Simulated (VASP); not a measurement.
A run of VASP 6.6.1 is set up as follows.

The input INCAR:

```
PREC     = Accurate       # precision mode
ENCUT    = 530            # plane-wave cutoff, eV
EDIFF    = 1E-6           # SCF threshold, eV
ISMEAR   = 0              # smearing method
SIGMA    = 0.1            # smearing width, eV
LREAL    = F              # projectors in reciprocal space
LASPH    = T              # aspherical terms in the spheres
NELM     = 300            # most SCF steps
ALGO     = All            # electronic algorithm
ISIF     = 2              # what is computed and relaxed
LWAVE    = F              # write WAVECAR
LCHARG   = F              # write CHGCAR
GGA      = PE             # functional
NBANDS   = 37             # bands
GGA_COMPAT= F            
ISEARCH  = 1            
KPAR     = 4
```

KPOINTS

```
Automatic mesh
0
Gamma
  4 4 4
```

POSCAR

```
Ca3W2
1.0
    4.2673308600      0.0000000000      0.0000000000
    0.0000000000      5.2460165600      0.0000000000
    0.0000000000      0.0000000000      6.3673545800
Ca W
3 2
Direct
    0.0000000000      0.0000000000      0.5268137800
    0.5000000000      0.0000000000      0.0008952900
    0.0000000000      0.0000000000      0.9815840200
    0.5000000000      0.5000000000      0.4926529800
    0.5000000000      0.0000000000      0.4980539400
```

Potentials or basis: VASP PAW PBE potentials, release 64 (Ca_sv, W_sv).

The run is started by

```bash
$ cat potpaw_PBE.64/Ca_sv/POTCAR potpaw_PBE.64/W_sv/POTCAR > POTCAR
$ mpirun -np 4 vasp_std > vasp.out
```

What does it give for the pressure?

11.3 GPa.

Estimate the band gap on the k mesh.

zero (bands 29 and 30 overlap by 1.33 eV).

Estimate the largest force.

1.349 eV/Å.

Stress tensor (GPa, compression positive):
```
 51.27   0.00   0.00
  0.00 -13.23   0.00
  0.00   0.00  -4.03
```

Caveat: the k points lie up to 0.37 Å⁻¹ apart, too coarse for converged energies and pressures of a metal; spin-orbit coupling is left out, which moves the levels of the heavy elements; forces of over 1 eV/Å act on the atoms, so gaps and moduli don't describe the material at rest.

Cost: the PBE single point behind this (5 atoms in its input) took 2.4 min (wall time) on 4 MPI ranks of AMD EPYC 7R13 (Zen 3). The host was shared with other jobs, which can slow a run.
